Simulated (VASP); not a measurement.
# VN2 (I4/mcm) in VASP: further runs, part 2 of 2

VASP 6.6.1.

## 3. Single point, PBE

Contents of INCAR:

```
  PREC = Accurate
  ENCUT = 600
  EDIFF = 1E-6
  ISMEAR = 0
  SIGMA = 0.4
  LREAL = False
  LASPH = True
  NELM = 120
  ALGO = Normal
  ISIF = 2
  LWAVE = False
  LCHARG = False
  GGA = PE
  NBANDS = 32
  GGA_COMPAT = False
```

Contents of KPOINTS:

```
Automatic mesh
0
Gamma
  6 6 6
```

Contents of POSCAR:

```
VN2
1.0
   -2.1507500000      2.1507500000      2.4913500000
    2.1507500000     -2.1507500000      2.4913500000
    2.1507500000      2.1507500000     -2.4913500000
V N
2 4
Direct
    0.2500000000      0.2500000000      0.0000000000
    0.7500000000      0.7500000000      0.0000000000
    0.1151000000      0.6151000000      0.7302000000
    0.6151000000      0.8849000000      0.5000000000
    0.8849000000      0.3849000000      0.2698000000
    0.3849000000      0.1151000000      0.5000000000
```

Potentials or basis: VASP PAW PBE potentials, release 64 (V_sv, N).

On the command line:

```sh
> cat potpaw_PBE.64/V_sv/POTCAR potpaw_PBE.64/N/POTCAR > POTCAR
> mpirun -np 1 vasp_std > vasp.out
```

OUTCAR:

```text
PREC = Accurate
   ENCUT = 600
   EDIFF = 1E-6
   ISMEAR = 0
   LREAL = False
   LASPH = True
   NELM = 120
   ISIF = 2
   GGA = PE

 ion  position               nearest neighbor table
   1  0.250  0.250  0.000-   5 2.13   3 2.13   4 2.13   6 2.13   6 2.13   3 2.13   4 2.13   5 2.13
                             2 2.49   2 2.49
   2  0.750  0.750  0.000-   5 2.13   3 2.13   4 2.13   6 2.13   4 2.13   6 2.13   3 2.13   5 2.13
                             1 2.49   1 2.49
   3  0.115  0.615  0.730-   5 1.40   1 2.13   1 2.13   2 2.13   2 2.13
   4  0.615  0.885  0.500-   6 1.40   2 2.13   1 2.13   2 2.13   1 2.13
   5  0.885  0.385  0.270-   3 1.40   2 2.13   1 2.13   2 2.13   1 2.13
   6  0.385  0.115  0.500-   4 1.40   1 2.13   2 2.13   1 2.13   2 2.13

  LATTYP: Found a body centered tetragonal cell.
 ALAT       =     4.3015000000
 C/A-ratio  =     1.1583633616

  Lattice vectors:

 A1 = (  -2.1507500000,   2.1507500000,   2.4913500000)
 A2 = (   2.1507500000,  -2.1507500000,   2.4913500000)
 A3 = (   2.1507500000,   2.1507500000,  -2.4913500000)

Analysis of symmetry for initial positions (statically):
=====================================================================
 Subroutine PRICEL returns:
 Original cell was already a primitive cell.

 Routine SETGRP: Setting up the symmetry group for a
 body centered tetragonal supercell.

 Subroutine GETGRP returns: Found 16 space group operations
 (whereof  8 operations were pure point group operations)
 out of a pool of 16 trial point group operations.

The static configuration has the point symmetry C_4h.
 The point group associated with its full space group is D_4h.

Analysis of symmetry for dynamics (positions and initial velocities):
=====================================================================
 Subroutine PRICEL returns:
 Original cell was already a primitive cell.

 Routine SETGRP: Setting up the symmetry group for a
 body centered tetragonal supercell.

 Subroutine GETGRP returns: Found 16 space group operations
 (whereof  8 operations were pure point group operations)
 out of a pool of 16 trial point group operations.

The dynamic configuration has the point symmetry C_4h.
 The point group associated with its full space group is D_4h.

 Subroutine INISYM returns: Found 16 space group operations
 (whereof  8 operations are pure point group operations),
 and found     1 'primitive' translations

----------------------------------------------------------------------------------------

                                     Primitive cell

  volume of cell :      46.0972

  direct lattice vectors                    reciprocal lattice vectors
    -2.150750000  2.150750000  2.491350000     0.000000000  0.232477043  0.200694403
     2.150750000 -2.150750000  2.491350000     0.232477043  0.000000000  0.200694403
     2.150750000  2.150750000 -2.491350000     0.232477043  0.232477043  0.000000000

  length of vectors
     3.931701406  3.931701406  3.931701406     0.307121830  0.307121830  0.328772187

  position of ions in fractional coordinates (direct lattice)
     0.250000000  0.250000000  0.000000000
     0.750000000  0.750000000  0.000000000
     0.115100000  0.615100000  0.730200000
     0.615100000  0.884900000  0.500000000
     0.884900000  0.384900000  0.269800000
     0.384900000  0.115100000  0.500000000
[... 32 lines left out ...]
 ===========================================

 Found     30 irreducible k-points:

 Following reciprocal coordinates:
            Coordinates               Weight
  0.000000  0.000000  0.000000      1.000000
  0.166667 -0.000000  0.000000      8.000000
  0.333333 -0.000000  0.000000      8.000000
  0.500000  0.000000  0.000000      4.000000
  0.166667  0.166667  0.000000      8.000000
  0.333333  0.166667  0.000000     16.000000
[... 16 lines left out ...]
 -0.333333 -0.333333  0.166667      8.000000
 -0.166667 -0.333333  0.166667      8.000000
 [... further k-points ...]
   k-points           NKPTS =     30   k-points in BZ     NKDIM =     30   number of bands    NBANDS=     32
   number of dos      NEDOS =    301   number of ions     NIONS =      6
   total plane-waves  NPLWV =  32768
   dimension x,y,z NGX =    32 NGY =   32 NGZ =   32
   dimension x,y,z NGXF=    64 NGYF=   64 NGZF=   64
   ions per type =               2   4
   NGX,Y,Z   is equivalent  to a cutoff of  13.53, 13.53, 13.53 a.u.
   NGXF,Y,Z  is equivalent  to a cutoff of  27.06, 27.06, 27.06 a.u.
 SYSTEM =  unknown system
   PREC   = accura    normal or accurate (medium, high low for compatibility)
   ISTART =      0    job   : 0-new  1-cont  2-samecut
   ICHARG =      2    charge: 1-file 2-atom 10-const
   ISPIN  =      1    spin polarized calculation?
   LNONCOLLINEAR =      F non collinear calculations
   LSORBIT =      F    spin-orbit coupling
   LASPH  =      T    aspherical Exc in radial PAW
   ENCUT  =  600.0 eV  44.10 Ry    6.64 a.u.   7.85  7.85  7.85*2*pi/ulx,y,z
   NELM   =    120;   NELMIN=  2; NELMDL= -5     # of ELM steps
   EDIFF  = 0.1E-05   stopping-criterion for ELM
   LREAL  =      F    real-space projection
   EDIFFG = 0.1E-04   stopping-criterion for IOM
   NSW    =      0    number of steps for IOM
   IBRION =     -1    ionic relax: 0-MD 1-quasi-New 2-CG
   NFREE  =      0    steps in history (QN), initial steepest desc. (CG)
   ISIF   =      2    stress and relaxation
   ISYM   =      2    0-nonsym 1-usesym 2-fastsym
   POTIM  = 0.5000    time-step for ionic-motion
   TEBEG  =    0.0;   TEEND  =   0.0 temperature during run
   PSTRESS=    0.0 pullay stress
   NELECT =      46.0000    total number of electrons
   NUPDOWN=      -1.0000    fix difference up-down
   EMIN   =  10.00;   EMAX   =-10.00  energy-range for DOS
   EFERMI =   0.00;   METHOD = LEGACY
   ISMEAR =     0;   SIGMA  =   0.40  broadening in eV -4-tet -1-fermi 0-gaus
   EFERMI_NEDOS =   21; number of points for ismear=-14 and -15
   IALGO  =     38    algorithm
   IMIX   =      4    mixing-type and parameters
     AMIX     =   0.40;   BMIX     =  1.00
     AMIX_MAG =   1.60;   BMIX_MAG =  1.00
  volume/ion in A,a.u.               =       7.68        51.85
  Fermi-wavevector in a.u.,A,eV,Ry     =   1.635947  3.091492 36.413581  2.676323
  Thomas-Fermi vector in A             =   2.727335
   LORBIT       =      0    0 simple, 1 ext, 2 COOP (PROOUT), +10 PAW based schemes
   GGA     = PE    functional components
   LHFCALC =     F    Hartree Fock is set to
   AEXX    =    0.0000 exact exchange contribution
   IVDW    =     0    specifies the selected vdW correction
   LEPSILON=     F    determine dielectric tensor
   LRPA    =     F    only Hartree local field effects (RPA)
 non-spin polarized calculation
 Gauss-broadening in eV      SIGMA  =   0.40
  energy-cutoff  :      600.00
  volume of cell :       46.10
 maximum number of plane-waves:      1561
   NGX = 15   NGY = 15   NGZ = 15

 number of electron      45.9999996 magnetization

 Free energy of the ion-electron system (eV)
  ---------------------------------------------------
  ext. energy  EPLUGINS =         0.00000000
  ---------------------------------------------------
  free energy    TOTEN  =       -53.44471734 eV

  energy without entropy =      -53.25917157  energy(sigma->0) =      -53.35194446

 E-fermi :  11.3689     XC(G=0): -13.6652

 val. band max:       11.2950369040   @ k =  -0.3333   0.5000   0.3333
 cond. band min:      11.3830516821   @ k =   0.5000   0.5000   0.5000
 fundamental gap:      0.0880147782
 Fermi energy:        11.3689376617

 k-point     1 :       0.0000    0.0000    0.0000
  band No.  band energies     occupation
      1     -54.1581      2.00000
      2     -53.9966      2.00000
      3     -28.2661      2.00000
      4     -28.0005      2.00000
      5     -28.0005      2.00000
      6     -27.9906      2.00000
[... 829 lines left out ...]
     31      14.5830      0.00000
     32      15.0310      0.00000

 [... further k-points ...]
[... 5 lines left out ...]
  --------------------------------------------------------------------------------------
  -------------------------------------------------------------------------------------
  Total       -0.1288375     -0.1288375      0.2723002      0.0000000      0.0000000      0.0000000
  in kB       -4.4779391     -4.4779391      9.4641999      0.0000000      0.0000000      0.0000000
  external PRESSURE =       0.1694406 kB  Pullay stress =       0.0000000 kB

 VOLUME and BASIS-vectors are now :
 -----------------------------------------------------------------------------
  energy-cutoff  :      600.00
  volume of cell :       46.10
      direct lattice vectors                 reciprocal lattice vectors
    -2.150750000  2.150750000  2.491350000     0.000000000  0.232477043  0.200694403
     2.150750000 -2.150750000  2.491350000     0.232477043  0.000000000  0.200694403
     2.150750000  2.150750000 -2.491350000     0.232477043  0.232477043  0.000000000

 POSITION                                       TOTAL-FORCE (eV/Angst)
 -----------------------------------------------------------------------------------
      0.00000      0.00000      1.24568         0.000000     -0.000000     -0.000000
      0.00000      0.00000      3.73703         0.000000     -0.000000     -0.000000
      2.64585      0.49510      0.00000        -0.261109     -0.261109      0.000000
      1.65565      0.49510      2.49135         0.261109     -0.261109     -0.000000
     -0.49510      1.65565      2.49135         0.261109      0.261109     -0.000000
      0.49510      1.65565      0.00000        -0.261109      0.261109     -0.000000
 -----------------------------------------------------------------------------------
    total drift:                               -0.000000      0.000000     -0.000000

  FREE ENERGIE OF THE ION-ELECTRON SYSTEM (eV)
  ---------------------------------------------------
  free  energy   TOTEN  =       -53.4447173443 eV

  energy  without entropy=      -53.2591715685  energy(sigma->0) =      -53.35194446
```

Run time: 49 s. Hardware: 1 thread of Intel Xeon 8481C, shared host; peak memory 0.2 GiB.

Results:

- Free energy: -53.4447 eV
- Pressure: 0.0 GPa
- Largest force: 0.369 eV/Å
- Band gap on the k mesh: zero (bands 23 and 24 overlap by 0.23 eV)

Forces on the atoms (eV/Å):
```
V    0.000  0.000  0.000
V    0.000  0.000  0.000
N   -0.261 -0.261  0.000
N    0.261 -0.261  0.000
N    0.261  0.261  0.000
N   -0.261  0.261  0.000
```

Stress tensor (GPa, compression positive):
```
-0.45  0.00  0.00
 0.00 -0.45  0.00
 0.00  0.00  0.95
```

Caveat: so wide a smearing shifts energies and pressures; the run has no spin polarisation.

## 4. Single point, PBE

Contents of INCAR:

```
ALGO = Normal
EDIFF = 1E-6
ENCUT = 600
GGA = PE
GGA_COMPAT = F
ISIF = 2
ISMEAR = 0
LASPH = T
LCHARG = F
LREAL = F
LWAVE = F
NBANDS = 32
NELM = 120
PREC = Accurate
SIGMA = 0.2
```

Contents of KPOINTS:

```
k-points
0
Gamma
  6 6 6
```

POSCAR is that of step 3.

On the command line:

```sh
> cat potpaw_PBE.64/V_sv/POTCAR potpaw_PBE.64/N/POTCAR > POTCAR
> mpirun -np 1 vasp_std > vasp.out
```

It took 48 s on 1 thread of Intel Xeon (Emerald Rapids), shared host; peak memory 0.2 GiB.

It converged, with:

```yaml
Free_energy: -53.3739 eV
Pressure: -0.4 GPa
Largest_force: 0.384 eV/Å
Band_gap_on_the_k_mesh: zero (bands 23 and 24 overlap by 0.24 eV)
```

Forces on the atoms (eV/Å):
```
V    0.000  0.000  0.000
V    0.000  0.000  0.000
N   -0.272 -0.272  0.000
N    0.272 -0.272  0.000
N    0.272  0.272  0.000
N   -0.272  0.272  0.000
```

Stress tensor (GPa, compression positive):
```
-0.55  0.00  0.00
 0.00 -0.55  0.00
 0.00  0.00 -0.17
```

Levels at points of the mesh, in eV from the Fermi level:
```csv
k point,band 19,band 20,band 21,band 22,band 23,band 24,band 25,band 26,band 27,band 28
"(0.00, 0.00, 0.00)",-3.31,-2.88,-2.62,-2.59,-2.59,0.78,0.95,0.95,1.36,1.94
"(0.50, 0.00, 0.00)",-3.36,-3.36,-3.14,-3.14,0.19,0.19,0.77,0.77,1.08,1.08
"(0.50, 0.50, 0.00)",-4.87,-4.58,-2.75,-2.54,-1.35,0.03,0.83,1.13,1.86,2.21
"(0.50, 0.50, 0.50)",-4.66,-2.11,-2.11,-0.25,-0.14,-0.05,-0.05,0.05,1.96,1.97
```

Caveat: the run has no spin polarisation. With open d or f shells a metallic result of PBE can be an artefact of self-interaction; +U or a hybrid may open a gap.

## 5. The runs side by side

```tsv
smearing	gap on the mesh (eV)	pressure (GPa)	largest force (eV/Å)
gaussian 0.01 eV	none	-0.6	0.41
gaussian 0.4 eV	none	0.0	0.37
gaussian 0.2 eV	none	-0.4	0.38
```

Alike in all rows: task single point; level PBE; potentials or basis VASP PAW PBE potentials, release 64 (V_sv, N); no spin polarisation; cell as given; k mesh 6 × 6 × 6; cutoff (eV) 600.

Caveats: the run has no spin polarisation; so wide a smearing shifts energies and pressures (at least some runs).

Total energies depend on the potentials used, so only differences within one code and one set of settings carry meaning.

The gap in the log of VASP goes by the Fermi energy; the results here count the filled bands.